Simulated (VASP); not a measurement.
# Si2Sb2Te (P4/mmm) in VASP: single point with PBE

Aim: the single point of Si2Sb2Te with PBE.

Everything below comes from runs of VASP 6.6.1. Logs are shortened: lines on timing, memory, paths and dates and some standing lists are left out, and cuts for length are marked.

**1. The cell of the first run**

Symmetry: P4/mmm, No. 123, tetragonal system. Conventional cell: a = 5.807 Å, b = 5.807 Å, c = 5.426 Å, α = 90.00°, β = 90.00°, γ = 90.00°. Si (site symmetry 4/mmm) has 2 Te at 2.71 Å within 3.6 Å. Within 3.8 Å of Si (site symmetry 4/mmm) lie 4 Sb at 2.90 Å. Sb (site symmetry mmm) has 2 Si at 2.90 Å and 2 Te at 2.90 Å within 3.8 Å. Te (site symmetry 4/mmm) has 2 Si at 2.71 Å and 4 Sb at 2.90 Å within 3.6 Å.

The cell was generated, and may not be a known phase.

**2. Single point, PBE**

The input, INCAR:

```
PREC = Accurate ; ENCUT = 500
EDIFF = 1E-6 ; ISMEAR = 0
SIGMA = 0.2 ; LREAL = F
LASPH = T ; NELM = 120
ALGO = Normal ; ISIF = 2
LWAVE = F ; LCHARG = F
GGA = PE ; NBANDS = 20
GGA_COMPAT = F
```

The input, KPOINTS:

```
regular mesh
0
Gamma
  3 3 3
```

The input, POSCAR:

```
Si2Sb2Te
1.0
    5.8070726377      0.0000000000      0.0000000000
    0.0000000000      5.8070726377      0.0000000000
    0.0000000000      0.0000000000      5.4260490643
Si Sb Te
2 2 1
Direct
    0.5000000000      0.5000000000      0.0000000000
    0.0000000000      0.0000000000      0.5000000000
    0.0000000000      0.5000000000      0.5000000000
    0.5000000000      0.0000000000      0.5000000000
    0.5000000000      0.5000000000      0.5000000000
```

Potentials or basis: VASP PAW PBE potentials, release 64 (Si, Sb, Te).

Command:

```bash
$ cat potpaw_PBE.64/Si/POTCAR potpaw_PBE.64/Sb/POTCAR potpaw_PBE.64/Te/POTCAR > POTCAR
$ mpirun -np 1 vasp_std > vasp.out
```

OUTCAR:

```text
PREC = Accurate
   ENCUT = 500
   EDIFF = 1E-6
   ISMEAR = 0
   LREAL = F
   LASPH = T
   NELM = 120
   ISIF = 2
   GGA = PE

 ion  position               nearest neighbor table
   1  0.500  0.500  0.000-   5 2.71   5 2.71
   2  0.000  0.000  0.500-   3 2.90   4 2.90   3 2.90   4 2.90
   3  0.000  0.500  0.500-   2 2.90   5 2.90   2 2.90   5 2.90
   4  0.500  0.000  0.500-   2 2.90   5 2.90   5 2.90   2 2.90
   5  0.500  0.500  0.500-   1 2.71   1 2.71   4 2.90   3 2.90   4 2.90   3 2.90

  LATTYP: Found a simple tetragonal cell.
 ALAT       =     5.8070726377
 C/A-ratio  =     0.9343862911

  Lattice vectors:

 A1 = (   5.8070726377,   0.0000000000,   0.0000000000)
 A2 = (   0.0000000000,   5.8070726377,   0.0000000000)
 A3 = (   0.0000000000,   0.0000000000,   5.4260490643)

Analysis of symmetry for initial positions (statically):
=====================================================================
 Subroutine PRICEL returns:
 Original cell was already a primitive cell.

 Routine SETGRP: Setting up the symmetry group for a
 simple tetragonal supercell.

 Subroutine GETGRP returns: Found 16 space group operations
 (whereof 16 operations were pure point group operations)
 out of a pool of 16 trial point group operations.

The static configuration has the point symmetry D_4h.

Analysis of symmetry for dynamics (positions and initial velocities):
=====================================================================
 Subroutine PRICEL returns:
 Original cell was already a primitive cell.

 Routine SETGRP: Setting up the symmetry group for a
 simple tetragonal supercell.

 Subroutine GETGRP returns: Found 16 space group operations
 (whereof 16 operations were pure point group operations)
 out of a pool of 16 trial point group operations.

The dynamic configuration has the point symmetry D_4h.

 Subroutine INISYM returns: Found 16 space group operations
 (whereof 16 operations are pure point group operations),
 and found     1 'primitive' translations

----------------------------------------------------------------------------------------

                                     Primitive cell

  volume of cell :     182.9777

[... 71 lines left out ...]
   LSORBIT =      F    spin-orbit coupling
   LASPH  =      T    aspherical Exc in radial PAW
   ENCUT  =  500.0 eV  36.75 Ry    6.06 a.u.  10.59 10.59  9.89*2*pi/ulx,y,z
   NELM   =    120;   NELMIN=  2; NELMDL= -5     # of ELM steps
   EDIFF  = 0.1E-05   stopping-criterion for ELM
   LREAL  =      F    real-space projection
   EDIFFG = 0.1E-04   stopping-criterion for IOM
   NSW    =      0    number of steps for IOM
   IBRION =     -1    ionic relax: 0-MD 1-quasi-New 2-CG
   NFREE  =      0    steps in history (QN), initial steepest desc. (CG)
   ISIF   =      2    stress and relaxation
   ISYM   =      2    0-nonsym 1-usesym 2-fastsym
   POTIM  = 0.5000    time-step for ionic-motion
   TEBEG  =    0.0;   TEEND  =   0.0 temperature during run
   PSTRESS=    0.0 pullay stress
   NELECT =      24.0000    total number of electrons
   NUPDOWN=      -1.0000    fix difference up-down
   EMIN   =  10.00;   EMAX   =-10.00  energy-range for DOS
   EFERMI =   0.00;   METHOD = LEGACY
   ISMEAR =     0;   SIGMA  =   0.20  broadening in eV -4-tet -1-fermi 0-gaus
   EFERMI_NEDOS =   21; number of points for ismear=-14 and -15
   IALGO  =     38    algorithm
   IMIX   =      4    mixing-type and parameters
     AMIX     =   0.40;   BMIX     =  1.00
     AMIX_MAG =   1.60;   BMIX_MAG =  1.00
  volume/ion in A,a.u.               =      36.60       246.96
  Fermi-wavevector in a.u.,A,eV,Ry     =   0.831788  1.571851  9.413474  0.691871
  Thomas-Fermi vector in A             =   1.944734
   LORBIT       =      0    0 simple, 1 ext, 2 COOP (PROOUT), +10 PAW based schemes
   GGA     = PE    functional components
   LHFCALC =     F    Hartree Fock is set to
   AEXX    =    0.0000 exact exchange contribution
   IVDW    =     0    specifies the selected vdW correction
   LEPSILON=     F    determine dielectric tensor
   LRPA    =     F    only Hartree local field effects (RPA)
 non-spin polarized calculation
 Gauss-broadening in eV      SIGMA  =   0.20
  energy-cutoff  :      500.00
  volume of cell :      182.98
 maximum number of plane-waves:      4661
 NGX is ok and might be reduce to    42

 number of electron      23.9999996 magnetization

 Free energy of the ion-electron system (eV)
  ---------------------------------------------------
  ext. energy  EPLUGINS =         0.00000000
  ---------------------------------------------------
  free energy    TOTEN  =       -17.18335135 eV

  energy without entropy =      -17.05793821  energy(sigma->0) =      -17.12064478

 E-fermi :   3.6187     XC(G=0):  -7.9465

 val. band max:        3.5913842414   @ k =   0.3333   0.0000   0.0000
 cond. band min:       3.6870205169   @ k =   0.3333   0.0000   0.3333
 fundamental gap:      0.0956362755
 Fermi energy:         3.6187151853

 k-point     1 :       0.0000    0.0000    0.0000
  band No.  band energies     occupation
      1      -9.7347      2.00000
      2      -5.3317      2.00000
      3      -4.9045      2.00000
      4      -2.2813      2.00000
      5      -2.2343      2.00000
      6      -2.2343      2.00000
[... 127 lines left out ...]
     19       7.1529      0.00000
     20       7.1542      0.00000

------------------------ aborting loop because EDIFF is reached ----------------------------------------

  FORCE on cell =-STRESS in cart. coord.  units (eV):
  Direction    XX          YY          ZZ          XY          YZ          ZX
  --------------------------------------------------------------------------------------
  -------------------------------------------------------------------------------------
  Total        0.8700387      0.8700387      0.8938318      0.0000000      0.0000000     -0.0000000
  in kB        7.6181745      7.6181745      7.8265098      0.0000000      0.0000000     -0.0000000
  external PRESSURE =       7.6876196 kB  Pullay stress =       0.0000000 kB

 VOLUME and BASIS-vectors are now :
 -----------------------------------------------------------------------------
  energy-cutoff  :      500.00
  volume of cell :      182.98
      direct lattice vectors                 reciprocal lattice vectors
     5.807072638  0.000000000  0.000000000     0.172203804  0.000000000  0.000000000
     0.000000000  5.807072638  0.000000000     0.000000000  0.172203804  0.000000000
     0.000000000  0.000000000  5.426049064     0.000000000  0.000000000  0.184296159

 POSITION                                       TOTAL-FORCE (eV/Angst)
 -----------------------------------------------------------------------------------
      2.90354      2.90354      0.00000         0.000000      0.000000      0.000000
      0.00000      0.00000      2.71302         0.000000      0.000000      0.000000
      0.00000      2.90354      2.71302         0.000000      0.000000      0.000000
      2.90354      0.00000      2.71302         0.000000      0.000000      0.000000
      2.90354      2.90354      2.71302         0.000000      0.000000      0.000000
 -----------------------------------------------------------------------------------
    total drift:                               -0.000000     -0.000000      0.000000

  FREE ENERGIE OF THE ION-ELECTRON SYSTEM (eV)
  ---------------------------------------------------
  free  energy   TOTEN  =       -17.1833513512 eV

  energy  without entropy=      -17.0579382067  energy(sigma->0) =      -17.12064478
```

It took 28 s on 1 thread of Intel Xeon 8481C, shared host; peak memory 0.25 GiB.

What came out:

```
Free energy            : -17.1834 eV
Pressure               : 0.8 GPa
Band gap on the k mesh : zero (bands 12 and 13 overlap by 0.30 eV)
```

Levels at points of the mesh, in eV from the Fermi level:
| k point | band 9 | band 10 | band 11 | band 12 | band 13 | band 14 | band 15 | band 16 |
| --- | --- | --- | --- | --- | --- | --- | --- | --- |
| (0.00, 0.00, 0.00) | -2.57 | -2.57 | -0.98 | 0.16 | 0.76 | 0.76 | 2.48 | 2.92 |

Caveat: the k points lie up to 0.39 Å⁻¹ apart; semilocal functionals underestimate gaps, and a narrow one can read as zero; spin-orbit coupling is left out, which moves the levels of the heavy elements.

The gap in the log of VASP goes by the Fermi energy; the results here count the filled bands.